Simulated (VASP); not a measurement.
Set up this calculation in VASP 6.6.1, as the native input.

```yaml
Task: single point
Functional: PBEsol
Potentials_or_basis: VASP PAW PBE potentials, release 64 (Zr_sv, C)
Cutoff: 600 eV
k_mesh: 8 × 8 × 8
Occupations: gaussian, width 0.05 eV
Spin: no spin polarisation
Dipole_correction: no
Further_INCAR_settings: ALGO = Normal; EDIFF = 1e-06; NBANDS = 15
```

The structure of ZrC lies in POSCAR:

```
ZrC
1.0
    0.0000000000      2.3502127467      2.3502127467
    2.3502127467      0.0000000000      2.3502127467
    2.3502127467      2.3502127467      0.0000000000
Zr C
1 1
Direct
    0.5000000000      0.5000000000      0.5000000000
    0.0000000000      0.0000000000      0.0000000000
```

These files were run (other wordings do the same):

INCAR

```
SYSTEM = ZrC
ALGO = Normal ; EDIFF = 1E-6
ENCUT = 600 ; GGA = PS
GGA_COMPAT = .False. ; ISIF = 2
ISMEAR = 0 ; LASPH = .True.
LCHARG = .False. ; LREAL = .False.
LWAVE = .False. ; NBANDS = 15
NELM = 120 ; PREC = Accurate
SIGMA = 0.05
```

KPOINTS

```
k-points
0
Gamma
  8 8 8
  0 0 0
```

Potentials or basis: VASP PAW PBE potentials, release 64 (Zr_sv, C).

The run is started by

```sh
$ cat potpaw_PBE.64/Zr_sv/POTCAR potpaw_PBE.64/C/POTCAR > POTCAR
$ mpirun -np 1 vasp_std > vasp.out
```

It gave:

- Pressure: -4.3 GPa
- Band gap on the k mesh: zero (bands 8 and 9 overlap by 1.33 eV)

Caveat: the cell stands under tension; the PAW data sets were made with another functional, which shifts forces and pressure a little.

Wall time 12 s on 1 thread of Intel Xeon 8481C, with other jobs on the host, peak memory 0.16 GiB.
